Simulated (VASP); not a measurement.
# Ge (Fd-3m) in VASP: further runs

Ge is run at these levels: PBE; tasks: single point.

Program: VASP 6.6.1. These are calculated values, not measurements. Logs are shortened: lines on timing, memory, paths and dates and some standing lists are left out, and cuts for length are marked.

## (1) The cell of the first run

The structure is cubic, space group Fd-3m (No. 227). Conventional cell: a = 5.762 Å, b = 5.762 Å, c = 5.762 Å, α = 90.00°, β = 90.00°, γ = 90.00°. Within 3.3 Å of Ge (site symmetry -43m) lie 4 Ge at 2.49 Å.

## (2) Single point, PBE

File INCAR:

```
SYSTEM = Ge
ALGO = Normal ; EDIFF = 1E-6
ENCUT = 500 ; GGA = PE
GGA_COMPAT = .False. ; ISIF = 2
ISMEAR = 0 ; LASPH = .True.
LCHARG = .False. ; LREAL = .False.
LWAVE = .False. ; NBANDS = 21
NELM = 120 ; PREC = Accurate
SIGMA = 0.1
```

File KPOINTS:

```
k-points
0
Gamma
  12 12 12
  0 0 0
```

File POSCAR:

```
Ge
1.0
    0.0000000000      2.8808467963      2.8808467963
    2.8808467963      0.0000000000      2.8808467963
    2.8808467963      2.8808467963      0.0000000000
Ge
2
Direct
    0.0000000000      0.0000000000      0.0000000000
    0.2500000000      0.2500000000      0.2500000000
```

Potentials or basis: VASP PAW PBE potentials, release 64 (Ge_d).

On the command line:

```bash
$ cat potpaw_PBE.64/Ge_d/POTCAR > POTCAR
$ mpirun -np 1 vasp_std > vasp.out
```

OUTCAR:

```text
SYSTEM = Ge
   EDIFF = 1E-6
   ENCUT = 500
   GGA = PE
   ISIF = 2
   ISMEAR = 0
   LASPH = .True.
   LREAL = .False.
   NELM = 120
   PREC = Accurate

 ion  position               nearest neighbor table
   1  0.000  0.000  0.000-   2 2.49   2 2.49   2 2.49   2 2.49
   2  0.250  0.250  0.250-   1 2.49   1 2.49   1 2.49   1 2.49

  LATTYP: Found a face centered cubic cell.
 ALAT       =     5.7616935926

  Lattice vectors:

 A1 = (   0.0000000000,   2.8808467963,   2.8808467963)
 A2 = (   2.8808467963,   0.0000000000,   2.8808467963)
 A3 = (   2.8808467963,   2.8808467963,   0.0000000000)

Analysis of symmetry for initial positions (statically):
=====================================================================
 Subroutine PRICEL returns:
 Original cell was already a primitive cell.

 Routine SETGRP: Setting up the symmetry group for a
 face centered cubic supercell.

 Subroutine GETGRP returns: Found 48 space group operations
 (whereof 24 operations were pure point group operations)
 out of a pool of 48 trial point group operations.

The static configuration has the point symmetry T_d .
 The point group associated with its full space group is O_h .

Analysis of symmetry for dynamics (positions and initial velocities):
=====================================================================
 Subroutine PRICEL returns:
 Original cell was already a primitive cell.

 Routine SETGRP: Setting up the symmetry group for a
 face centered cubic supercell.

 Subroutine GETGRP returns: Found 48 space group operations
 (whereof 24 operations were pure point group operations)
 out of a pool of 48 trial point group operations.

The dynamic configuration has the point symmetry T_d .
 The point group associated with its full space group is O_h .

 Subroutine INISYM returns: Found 48 space group operations
 (whereof 24 operations are pure point group operations),
 and found     1 'primitive' translations

----------------------------------------------------------------------------------------

                                     Primitive cell

  volume of cell :      47.8179

  direct lattice vectors                    reciprocal lattice vectors
     0.000000000  2.880846796  2.880846796    -0.173560080  0.173560080  0.173560080
     2.880846796  0.000000000  2.880846796     0.173560080 -0.173560080  0.173560080
     2.880846796  2.880846796  0.000000000     0.173560080  0.173560080 -0.173560080

  length of vectors
     4.074132610  4.074132610  4.074132610     0.300614876  0.300614876  0.300614876

  position of ions in fractional coordinates (direct lattice)
     0.000000000  0.000000000  0.000000000
     0.250000000  0.250000000  0.250000000

  ion indices of the primitive-cell ions
   primitive index   ion index
                 1           1
                 2           2

----------------------------------------------------------------------------------------

 KPOINTS: k-points

Automatic generation of k-mesh.
 Grid dimensions read from file:
 generate k-points for:   12   12   12

 Generating k-lattice:

  Cartesian coordinates                     Fractional coordinates (reciprocal lattice)
    -0.014463340  0.014463340  0.014463340     0.083333333  0.000000000  0.000000000
     0.014463340 -0.014463340  0.014463340     0.000000000  0.083333333  0.000000000
     0.014463340  0.014463340 -0.014463340     0.000000000  0.000000000  0.083333333

  Length of vectors
     0.025051240  0.025051240  0.025051240

  Shift w.r.t. Gamma in fractional coordinates (k-lattice)
     0.000000000  0.000000000  0.000000000

 Subroutine IBZKPT returns following result:
 ===========================================

 Found     72 irreducible k-points:

 Following reciprocal coordinates:
            Coordinates               Weight
  0.000000  0.000000  0.000000      1.000000
  0.083333  0.000000  0.000000      8.000000
  0.166667  0.000000  0.000000      8.000000
  0.250000  0.000000  0.000000      8.000000
  0.333333  0.000000  0.000000      8.000000
  0.416667  0.000000  0.000000      8.000000
[... 16 lines left out ...]
  0.500000  0.166667  0.000000     24.000000
 -0.416667  0.166667  0.000000     24.000000
 [... further k-points ...]
   k-points           NKPTS =     72   k-points in BZ     NKDIM =     72   number of bands    NBANDS=     21
   number of dos      NEDOS =    301   number of ions     NIONS =      2
   total plane-waves  NPLWV =  27000
   dimension x,y,z NGX =    30 NGY =   30 NGZ =   30
   dimension x,y,z NGXF=    60 NGYF=   60 NGZF=   60
   ions per type =               2
   NGX,Y,Z   is equivalent  to a cutoff of  12.24, 12.24, 12.24 a.u.
   NGXF,Y,Z  is equivalent  to a cutoff of  24.48, 24.48, 24.48 a.u.
 SYSTEM =  Ge
   PREC   = accura    normal or accurate (medium, high low for compatibility)
   ISTART =      0    job   : 0-new  1-cont  2-samecut
   ICHARG =      2    charge: 1-file 2-atom 10-const
   ISPIN  =      1    spin polarized calculation?
   LNONCOLLINEAR =      F non collinear calculations
   LSORBIT =      F    spin-orbit coupling
   LASPH  =      T    aspherical Exc in radial PAW
   ENCUT  =  500.0 eV  36.75 Ry    6.06 a.u.   7.43  7.43  7.43*2*pi/ulx,y,z
   NELM   =    120;   NELMIN=  2; NELMDL= -5     # of ELM steps
   EDIFF  = 0.1E-05   stopping-criterion for ELM
   LREAL  =      F    real-space projection
   EDIFFG = 0.1E-04   stopping-criterion for IOM
   NSW    =      0    number of steps for IOM
   IBRION =     -1    ionic relax: 0-MD 1-quasi-New 2-CG
   NFREE  =      0    steps in history (QN), initial steepest desc. (CG)
   ISIF   =      2    stress and relaxation
   ISYM   =      2    0-nonsym 1-usesym 2-fastsym
   POTIM  = 0.5000    time-step for ionic-motion
   TEBEG  =    0.0;   TEEND  =   0.0 temperature during run
   PSTRESS=    0.0 pullay stress
   NELECT =      28.0000    total number of electrons
   NUPDOWN=      -1.0000    fix difference up-down
   EMIN   =  10.00;   EMAX   =-10.00  energy-range for DOS
   EFERMI =   0.00;   METHOD = LEGACY
   ISMEAR =     0;   SIGMA  =   0.10  broadening in eV -4-tet -1-fermi 0-gaus
   EFERMI_NEDOS =   21; number of points for ismear=-14 and -15
   IALGO  =     38    algorithm
   IMIX   =      4    mixing-type and parameters
     AMIX     =   0.40;   BMIX     =  1.00
     AMIX_MAG =   1.60;   BMIX_MAG =  1.00
  volume/ion in A,a.u.               =      23.91       161.35
  Fermi-wavevector in a.u.,A,eV,Ry     =   1.369611  2.588190 25.522288  1.875835
  Thomas-Fermi vector in A             =   2.495471
   LORBIT       =      0    0 simple, 1 ext, 2 COOP (PROOUT), +10 PAW based schemes
   GGA     = PE    functional components
   LHFCALC =     F    Hartree Fock is set to
   AEXX    =    0.0000 exact exchange contribution
   IVDW    =     0    specifies the selected vdW correction
   LEPSILON=     F    determine dielectric tensor
   LRPA    =     F    only Hartree local field effects (RPA)
 non-spin polarized calculation
 Gauss-broadening in eV      SIGMA  =   0.10
  energy-cutoff  :      500.00
  volume of cell :       47.82
 maximum number of plane-waves:      1243
 NGX is ok and might be reduce to    30

 number of electron      27.9999979 magnetization

 Free energy of the ion-electron system (eV)
  ---------------------------------------------------
  ext. energy  EPLUGINS =         0.00000000
  ---------------------------------------------------
  free energy    TOTEN  =        -9.03577002 eV

  energy without entropy =       -9.03532382  energy(sigma->0) =       -9.03554692

 E-fermi :   4.4537     XC(G=0):  -9.6686

 val. band max:        4.3203088037   @ k =   0.0833   0.0000   0.0000
 cond. band min:       4.4746112352   @ k =   0.0000   0.0000   0.0000
 fundamental gap:      0.1543024315
 Fermi energy:         4.4536648312

 k-point     1 :       0.0000    0.0000    0.0000
  band No.  band energies     occupation
      1     -20.2715      2.00000
      2     -20.2715      2.00000
      3     -20.2715      2.00000
      4     -20.2394      2.00000
      5     -20.2394      2.00000
      6     -20.0565      2.00000
[... 13 lines left out ...]
     20      13.8127      0.00000
     21      13.8127      0.00000

 k-point     2 :       0.0833    0.0000    0.0000
  band No.  band energies     occupation
      1     -20.2751      2.00000
      2     -20.2751      2.00000
      3     -20.2705      2.00000
      4     -20.2344      2.00000
      5     -20.2344      2.00000
      6     -20.0632      2.00000
[... 13 lines left out ...]
     20      13.2849      0.00000
     21      13.2849      0.00000

 k-point     3 :       0.1667    0.0000    0.0000
  band No.  band energies     occupation
      1     -20.2816      2.00000
      2     -20.2816      2.00000
      3     -20.2677      2.00000
      4     -20.2245      2.00000
      5     -20.2245      2.00000
      6     -20.0724      2.00000
[... 13 lines left out ...]
     20      12.7522      0.00000
     21      12.7522      0.00000

 k-point     4 :       0.2500    0.0000    0.0000
  band No.  band energies     occupation
      1     -20.2871      2.00000
      2     -20.2871      2.00000
      3     -20.2638      2.00000
      4     -20.2149      2.00000
      5     -20.2149      2.00000
      6     -20.0802      2.00000
[... 13 lines left out ...]
     20      12.7222      0.00000
     21      12.7222      0.00000

 k-point     5 :       0.3333    0.0000    0.0000
  band No.  band energies     occupation
      1     -20.2906      2.00000
      2     -20.2906      2.00000
      3     -20.2598      2.00000
      4     -20.2079      2.00000
      5     -20.2079      2.00000
      6     -20.0853      2.00000
[... 13 lines left out ...]
     20      13.3150      0.00000
     21      13.3150      0.00000
[... 382 lines left out ...]
     20      13.9993      0.00000
     21      14.5797      0.00000

 k-point    22 :       0.4167    0.1667    0.0000
  band No.  band energies     occupation
      1     -20.3035      2.00000
      2     -20.2929      2.00000
      3     -20.2505      2.00000
      4     -20.1994      2.00000
      5     -20.1816      2.00000
      6     -20.1246      2.00000
[... 13 lines left out ...]
     20      14.2902      0.00000
     21      15.3926      0.00000

 k-point    23 :       0.5000    0.1667    0.0000
  band No.  band energies     occupation
      1     -20.3070      2.00000
      2     -20.2959      2.00000
      3     -20.2411      2.00000
      4     -20.1917      2.00000
      5     -20.1846      2.00000
      6     -20.1188      2.00000
[... 13 lines left out ...]
     20      15.1304      0.00000
     21      15.4431      0.00000

 k-point    24 :      -0.4167    0.1667    0.0000
  band No.  band energies     occupation
      1     -20.3073      2.00000
      2     -20.2979      2.00000
      3     -20.2363      2.00000
      4     -20.1924      2.00000
      5     -20.1863      2.00000
      6     -20.1072      2.00000
[... 13 lines left out ...]
     20      13.9701      0.00000
     21      14.5835      0.00000

 [... further k-points ...]

------------------------ aborting loop because EDIFF is reached ----------------------------------------

  FORCE on cell =-STRESS in cart. coord.  units (eV):
  Direction    XX          YY          ZZ          XY          YZ          ZX
  --------------------------------------------------------------------------------------
  -------------------------------------------------------------------------------------
  Total       -0.0364262     -0.0364262     -0.0364262      0.0000000      0.0000000     -0.0000000
  in kB       -1.2204902     -1.2204902     -1.2204902      0.0000000      0.0000000     -0.0000000
  external PRESSURE =      -1.2204902 kB  Pullay stress =       0.0000000 kB

 VOLUME and BASIS-vectors are now :
 -----------------------------------------------------------------------------
  energy-cutoff  :      500.00
  volume of cell :       47.82
      direct lattice vectors                 reciprocal lattice vectors
     0.000000000  2.880846796  2.880846796    -0.173560080  0.173560080  0.173560080
     2.880846796  0.000000000  2.880846796     0.173560080 -0.173560080  0.173560080
     2.880846796  2.880846796  0.000000000     0.173560080  0.173560080 -0.173560080

 POSITION                                       TOTAL-FORCE (eV/Angst)
 -----------------------------------------------------------------------------------
      0.00000      0.00000      0.00000         0.000000      0.000000      0.000000
      1.44042      1.44042      1.44042        -0.000000     -0.000000     -0.000000
 -----------------------------------------------------------------------------------
    total drift:                                0.000000     -0.000000      0.000000

  FREE ENERGIE OF THE ION-ELECTRON SYSTEM (eV)
  ---------------------------------------------------
  free  energy   TOTEN  =        -9.0357700156 eV

  energy  without entropy=       -9.0353238170  energy(sigma->0) =       -9.03554692
```

Run time: 61 s. Hardware: 1 thread of Intel Xeon 8259CL, shared host; peak memory 0.2 GiB.

What came out:

- Free energy: -9.0358 eV
- Pressure: -0.1 GPa
- Band gap on the k mesh: zero (filled and empty bands touch)

Levels at points of the mesh, in eV from the Fermi level:
```
           k point  band 11  band 12  band 13  band 14  band 15  band 16  band 17  band 18
(0.00, 0.00, 0.00)   -12.35    -0.43     0.02     0.02     0.02     2.55     2.55     2.55
(0.50, 0.00, 0.00)   -10.39    -7.34    -1.30    -1.30     0.04     3.74     3.74     7.12
(0.50, 0.50, 0.00)    -8.67    -8.67    -2.87    -2.87     0.84     0.84     9.09     9.09
```

Caveat: semilocal functionals underestimate gaps, and a narrow one can read as zero.

[end of part 1 of 2]

The gap in the log of VASP goes by the Fermi energy; the results here count the filled bands.